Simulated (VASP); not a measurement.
# Ta2Ru (P-1) in VASP: relaxation of cell and atoms with PBE

Aim: the relaxation of cell and atoms of Ta2Ru with PBE.

Program: VASP 6.6.1. These are calculated values, not measurements. Logs are shortened: lines on timing, memory, paths and dates and some standing lists are left out, and cuts for length are marked.

## 1. The cell of the first run

The typed cell holds 6 atoms: a = 2.860 Å, b = 5.479 Å, c = 6.744 Å, α = 77.16°, β = 81.44°, γ = 79.33°.

## 2. Relaxation of cell and atoms, PBE

File INCAR:

```
PREC     = Accurate       # precision mode
ENCUT    = 600            # plane-wave cutoff, eV
EDIFF    = 1E-6           # SCF threshold, eV
ISMEAR   = 0              # smearing method
SIGMA    = 0.1            # smearing width, eV
LREAL    = F              # projectors in reciprocal space
LASPH    = T              # aspherical terms in the spheres
NELM     = 60             # most SCF steps
ALGO     = Fast           # electronic algorithm
ISIF     = 3              # what is computed and relaxed
LWAVE    = F              # write WAVECAR
LCHARG   = F              # write CHGCAR
GGA      = PE             # functional
IBRION   = 2              # ionic algorithm
NSW      = 90             # ionic steps
EDIFFG   = -0.04          # ionic threshold
```

File KPOINTS:

```
Automatic mesh
0
Gamma
  6 4 4
```

File POSCAR:

```
Ta2Ru
1.0
    2.8604303973      0.0000000000      0.0000000000
    1.0143730514      5.3845572934      0.0000000000
    1.0038942039      1.3363924513      6.5337271468
Ta Ru
4 2
Direct
    0.5838095927      0.5832715319      0.6712995540
    0.0770856544      0.0781833128      0.6863265917
    0.4161904073      0.4167284681      0.3287004460
    0.9229143456      0.9218166872      0.3136734083
    0.2894440817      0.2632959837      0.0011326211
    0.7105559183      0.7367040163      0.9988673789
```

Potentials or basis: VASP PAW PBE potentials, release 64 (Ta_pv, Ru_pv).

On the command line:

```
$ cat potpaw_PBE.64/Ta_pv/POTCAR potpaw_PBE.64/Ru_pv/POTCAR > POTCAR
$ mpirun -np 1 vasp_std > vasp.out
```

OUTCAR:

```text
PREC = Accurate
   ENCUT = 600
   EDIFF = 1E-6
   ISMEAR = 0
   LREAL = F
   LASPH = T
   NELM = 60
   ISIF = 3
   GGA = PE
   IBRION = 2
   NSW = 90
   EDIFFG = -0.04

 ion  position               nearest neighbor table
   1  0.584  0.583  0.671-   6 2.63   5 2.64   3 2.80   2 2.84   2 2.85   4 2.86   6 3.20   3 3.21
                             5 3.22   4 3.30   2 3.31   2 3.33
   2  0.077  0.078  0.686-   6 2.71   5 2.73   1 2.84   1 2.85   3 2.86   4 2.94   5 3.05   6 3.06
                             3 3.30   1 3.31   1 3.33   4 3.36
   3  0.416  0.417  0.329-   5 2.63   6 2.64   1 2.80   4 2.84   4 2.85   2 2.86   5 3.20   1 3.21
                             6 3.22   2 3.30   4 3.31   4 3.33
   4  0.923  0.922  0.314-   5 2.71   6 2.73   3 2.84   3 2.85   1 2.86   2 2.94   6 3.05   5 3.06
                             1 3.30   3 3.31   3 3.33   2 3.36
   5  0.289  0.263  0.001-   3 2.63   1 2.64   4 2.71   2 2.73   6 2.81   6 2.92   2 3.05   6 3.05
                             4 3.06   3 3.20   1 3.22
   6  0.711  0.737  0.999-   1 2.63   3 2.64   2 2.71   4 2.73   5 2.81   5 2.92   4 3.05   5 3.05
                             2 3.06   1 3.20   3 3.22

  LATTYP: Found a triclinic cell.
 ALAT       =     5.4792709308
 B/A-ratio  =     1.4027739319
 C/A-ratio  =     0.5220458038
 COS(alpha) =     0.0013633365
 COS(beta)  =     0.1851292013
 COS(gamma) =     0.5178293753

  Lattice vectors:

 A1 = (  -1.0143730514,  -5.3845572934,   0.0000000000)
 A2 = (  -0.0104788475,  -4.0481648421,   6.5337271468)
 A3 = (  -2.8604303973,   0.0000000000,   0.0000000000)

Analysis of symmetry for initial positions (statically):
=====================================================================
 Subroutine PRICEL returns:
 Original cell was already a primitive cell.

 Routine SETGRP: Setting up the symmetry group for a
 triclinic supercell.

 Subroutine GETGRP returns: Found  2 space group operations
 (whereof  2 operations were pure point group operations)
 out of a pool of  2 trial point group operations.

The static configuration has the point symmetry S_2 .

Analysis of symmetry for dynamics (positions and initial velocities):
=====================================================================
 Subroutine PRICEL returns:
 Original cell was already a primitive cell.

 Routine SETGRP: Setting up the symmetry group for a
 triclinic supercell.

 Subroutine GETGRP returns: Found  2 space group operations
 (whereof  2 operations were pure point group operations)
 out of a pool of  2 trial point group operations.

The dynamic configuration has the point symmetry S_2 .

 Subroutine INISYM returns: Found  2 space group operations
 (whereof  2 operations are pure point group operations),
 and found     1 'primitive' translations

----------------------------------------------------------------------------------------

                                     Primitive cell

  volume of cell :     100.6335

  direct lattice vectors                    reciprocal lattice vectors
     2.860430397  0.000000000  0.000000000     0.349597739 -0.065859180 -0.040244324
     1.014373051  5.384557293  0.000000000     0.000000000  0.185716289 -0.037985952
     1.003894204  1.336392451  6.533727147     0.000000000  0.000000000  0.153051999

  length of vectors
     2.860430397  5.479270931  6.744133657     0.358016224  0.189561264  0.153051999

  position of ions in fractional coordinates (direct lattice)
     0.583809593  0.583271532  0.671299554
     0.077085654  0.078183313  0.686326592
     0.416190407  0.416728468  0.328700446
     0.922914346  0.921816687  0.313673408
     0.289444082  0.263295984  0.001132621
     0.710555918  0.736704016  0.998867379

  ion indices of the primitive-cell ions
   primitive index   ion index
                 1           1
                 2           2
                 3           3
                 4           4
                 5           5
                 6           6

----------------------------------------------------------------------------------------

 KPOINTS: Automatic mesh

Automatic generation of k-mesh.
 Grid dimensions read from file:
 generate k-points for:    6    4    4

 Generating k-lattice:

  Cartesian coordinates                     Fractional coordinates (reciprocal lattice)
     0.058266290 -0.010976530 -0.006707387     0.166666667  0.000000000 -0.000000000
     0.000000000  0.046429072 -0.009496488     0.000000000  0.250000000  0.000000000
     0.000000000  0.000000000  0.038263000     0.000000000  0.000000000  0.250000000

  Length of vectors
     0.059669371  0.047390316  0.038263000

  Shift w.r.t. Gamma in fractional coordinates (k-lattice)
     0.000000000  0.000000000  0.000000000

 Subroutine IBZKPT returns following result:
 ===========================================

 Found     52 irreducible k-points:

 Following reciprocal coordinates:
            Coordinates               Weight
  0.000000  0.000000  0.000000      1.000000
  0.166667  0.000000  0.000000      2.000000
  0.333333  0.000000  0.000000      2.000000
  0.500000 -0.000000  0.000000      1.000000
  0.000000  0.250000  0.000000      2.000000
  0.166667  0.250000  0.000000      2.000000
[... 16 lines left out ...]
  0.333333  0.250000  0.250000      2.000000
  0.500000  0.250000  0.250000      2.000000
 [... further k-points ...]
   k-points           NKPTS =     52   k-points in BZ     NKDIM =     52   number of bands    NBANDS=     43
   number of dos      NEDOS =    301   number of ions     NIONS =      6
   total plane-waves  NPLWV =  62208
   dimension x,y,z NGX =    24 NGY =   48 NGZ =   54
   dimension x,y,z NGXF=    48 NGYF=   96 NGZF=  108
   ions per type =               4   2
   NGX,Y,Z   is equivalent  to a cutoff of  13.95, 14.56, 13.31 a.u.
   NGXF,Y,Z  is equivalent  to a cutoff of  27.90, 29.13, 26.62 a.u.
 SYSTEM =  unknown system
   PREC   = accura    normal or accurate (medium, high low for compatibility)
   ISTART =      0    job   : 0-new  1-cont  2-samecut
   ICHARG =      2    charge: 1-file 2-atom 10-const
   ISPIN  =      1    spin polarized calculation?
   LNONCOLLINEAR =      F non collinear calculations
   LSORBIT =      F    spin-orbit coupling
   LASPH  =      T    aspherical Exc in radial PAW
   ENCUT  =  600.0 eV  44.10 Ry    6.64 a.u.   5.71 10.94 13.47*2*pi/ulx,y,z
   NELM   =     60;   NELMIN=  2; NELMDL= -5     # of ELM steps
   EDIFF  = 0.1E-05   stopping-criterion for ELM
   LREAL  =      F    real-space projection
   EDIFFG = -.4E-01   stopping-criterion for IOM
   NSW    =     90    number of steps for IOM
   IBRION =      2    ionic relax: 0-MD 1-quasi-New 2-CG
   NFREE  =      1    steps in history (QN), initial steepest desc. (CG)
   ISIF   =      3    stress and relaxation
   ISYM   =      2    0-nonsym 1-usesym 2-fastsym
   POTIM  = 0.5000    time-step for ionic-motion
   TEBEG  =    0.0;   TEEND  =   0.0 temperature during run
   PSTRESS=    0.0 pullay stress
   NELECT =      72.0000    total number of electrons
   NUPDOWN=      -1.0000    fix difference up-down
   EMIN   =  10.00;   EMAX   =-10.00  energy-range for DOS
   EFERMI =   0.00;   METHOD = LEGACY
   ISMEAR =     0;   SIGMA  =   0.10  broadening in eV -4-tet -1-fermi 0-gaus
   EFERMI_NEDOS =   21; number of points for ismear=-14 and -15
   IALGO  =     68    algorithm
   IMIX   =      4    mixing-type and parameters
     AMIX     =   0.40;   BMIX     =  1.00
     AMIX_MAG =   1.60;   BMIX_MAG =  1.00
  volume/ion in A,a.u.               =      16.77       113.18
  Fermi-wavevector in a.u.,A,eV,Ry     =   1.464215  2.766965 29.169881  2.143926
  Thomas-Fermi vector in A             =   2.580218
   LORBIT       =      0    0 simple, 1 ext, 2 COOP (PROOUT), +10 PAW based schemes
   GGA     = PE    functional components
   LHFCALC =     F    Hartree Fock is set to
   AEXX    =    0.0000 exact exchange contribution
   IVDW    =     0    specifies the selected vdW correction
   LEPSILON=     F    determine dielectric tensor
   LRPA    =     F    only Hartree local field effects (RPA)
 conjugate gradient relaxation of ions
 non-spin polarized calculation
 RMM-DIIS sequential band-by-band and
 Gauss-broadening in eV      SIGMA  =   0.10
  energy-cutoff  :      600.00
  volume of cell :      100.63
 maximum number of plane-waves:      3376
   NGX = 11   NGY = 21   NGZ = 27

--------------------------------------- Ionic step        1  -------------------------------------------

 number of electron      72.0000002 magnetization

 Free energy of the ion-electron system (eV)
  ---------------------------------------------------
  ext. energy  EPLUGINS =         0.00000000
  ---------------------------------------------------
  free energy    TOTEN  =       -66.48792475 eV

  energy without entropy =      -66.45566402  energy(sigma->0) =      -66.47179438

------------------------ aborting loop because EDIFF is reached ----------------------------------------

  FORCE on cell =-STRESS in cart. coord.  units (eV):
  Direction    XX          YY          ZZ          XY          YZ          ZX
  --------------------------------------------------------------------------------------
  -------------------------------------------------------------------------------------
  Total       -0.1746837      0.4831908     -0.4013884      0.0737360      0.1241844     -0.2102497
  in kB       -2.7811256      7.6928422     -6.3904727      1.1739446      1.9771297     -3.3473690
  external PRESSURE =      -0.4929187 kB  Pullay stress =       0.0000000 kB
[... 65 lines left out ...]
  energy  without entropy=      -66.4620611138  energy(sigma->0) =      -66.47685310

--------------------------------------- Ionic step        3  -------------------------------------------

 number of electron      72.0000003 magnetization

 Free energy of the ion-electron system (eV)
  ---------------------------------------------------
  ext. energy  EPLUGINS =         0.00000000
  ---------------------------------------------------
  free energy    TOTEN  =       -66.49227379 eV

  energy without entropy =      -66.46401180  energy(sigma->0) =      -66.47814279

 E-fermi :   7.5484     XC(G=0): -12.9550

 val. band max:        7.5467788074   @ k =   0.5000  -0.0000   0.0000
 cond. band min:       7.5514618340   @ k =   0.3333  -0.2500   0.2500
 fundamental gap:      0.0046830267
 Fermi energy:         7.5483982716

 k-point     1 :       0.0000    0.0000    0.0000
  band No.  band energies     occupation
      1     -35.2812      2.00000
      2     -35.1854      2.00000
      3     -35.1447      2.00000
      4     -35.0119      2.00000
      5     -34.9297      2.00000
      6     -34.8560      2.00000
[... 1093 lines left out ...]
     42      10.7226      0.00000
     43      10.8927      0.00000

 [... further k-points ...]
[... 5 lines left out ...]
  --------------------------------------------------------------------------------------
  -------------------------------------------------------------------------------------
  Total        0.2378693      0.1293032      0.2101503      0.1864582      0.0272998     -0.0347773
  in kB        3.7915973      2.0610707      3.3497603      2.9721124      0.4351537     -0.5543447
  external PRESSURE =       3.0674761 kB  Pullay stress =       0.0000000 kB
[... 21 lines left out ...]
  FREE ENERGIE OF THE ION-ELECTRON SYSTEM (eV)
  ---------------------------------------------------
  free  energy   TOTEN  =       -66.4922737852 eV

  energy  without entropy=      -66.4640118021  energy(sigma->0) =      -66.47814279

 reached required accuracy - stopping structural energy minimisation
```

Run time: 20 min. Hardware: 1 thread of Oxide Virtual Turin-like, shared host; peak memory 0.37 GiB.

What came out:

```
Free energy                           : -66.4923 eV
Relaxed volume                        : 16.75 Å³/atom
Relaxed cell                          : a = 2.854 Å, b = 5.512 Å, c = 6.713 Å, α = 76.91°, β = 81.69°, γ = 79.32°
Space group after relaxing (to 0.1 Å) : P-1 (No. 2)
Energy gained by relaxing             : 0.7 meV/atom
Ionic steps                           : 3
Pressure after relaxing               : 0.3 GPa
Largest force after relaxing          : 0.038 eV/Å
Band gap on the k mesh                : zero (bands 36 and 37 overlap by 1.35 eV)
```

Forces in eV/Å, atoms in the order of the input:
```
Ta   0.001  0.014 -0.013
Ta   0.000 -0.011  0.026
Ta  -0.001 -0.014  0.013
Ta   0.000  0.011 -0.026
Ru   0.037  0.010 -0.003
Ru  -0.037 -0.010  0.003
```

Step by step:
| step | energy change (eV) | largest force (eV/Å) | pressure (GPa) | volume (Å³) |
| --- | --- | --- | --- | --- |
| 1 | 0.0000 | 0.0746 | -0.05 | 100.63 |
| 2 | -0.0037 | 0.0504 | 0.17 | 100.56 |
| 3 | -0.0043 | 0.0381 | 0.31 | 100.51 |

Final structure:
```yaml
crystal:
  lattice:
    - [2.85427, 0.00260, -0.00741]
    - [1.01708, 5.41755, 0.00561]
    - [0.98601, 1.35527, 6.50084]
  atoms:
    - { symbol: Ta, position: [0.58332, 0.58330, 0.67096] }
    - { symbol: Ta, position: [0.07775, 0.07797, 0.68656] }
    - { symbol: Ta, position: [0.41668, 0.41670, 0.32904] }
    - { symbol: Ta, position: [0.92225, 0.92203, 0.31344] }
    - { symbol: Ru, position: [0.29098, 0.26380, 0.00108] }
    - { symbol: Ru, position: [0.70902, 0.73620, 0.99892] }
```

Levels at points of the mesh, in eV from the Fermi level:
```csv
k point,band 33,band 34,band 35,band 36,band 37,band 38,band 39,band 40
"(0.00, 0.00, 0.00)",-1.03,-0.61,-0.26,-0.19,0.03,0.33,0.60,1.12
"(0.50, 0.00, 0.00)",-1.21,-1.05,0.00,0.01,0.31,0.54,1.29,1.44
"(0.00, 0.50, 0.00)",-1.28,-0.92,-0.75,-0.69,-0.50,-0.15,0.11,0.35
"(0.50, 0.50, 0.00)",-0.40,0.30,0.52,0.85,1.05,1.36,1.77,2.34
"(0.00, 0.00, 0.50)",-0.68,-0.57,-0.26,-0.19,-0.17,0.10,0.49,1.26
"(0.50, 0.00, 0.50)",-1.45,-1.32,-0.14,-0.13,1.31,1.55,1.58,2.02
"(0.00, 0.50, 0.50)",-1.10,-0.80,-0.79,-0.51,-0.36,0.25,0.29,0.61
"(0.50, 0.50, 0.50)",-0.92,-0.62,-0.05,0.09,0.29,1.01,1.55,2.17
```

Caveat: the k points lie up to 0.38 Å⁻¹ apart in the final cell, too coarse for converged energies and pressures of a metal; spin-orbit coupling is left out, which moves the levels of the heavy elements.
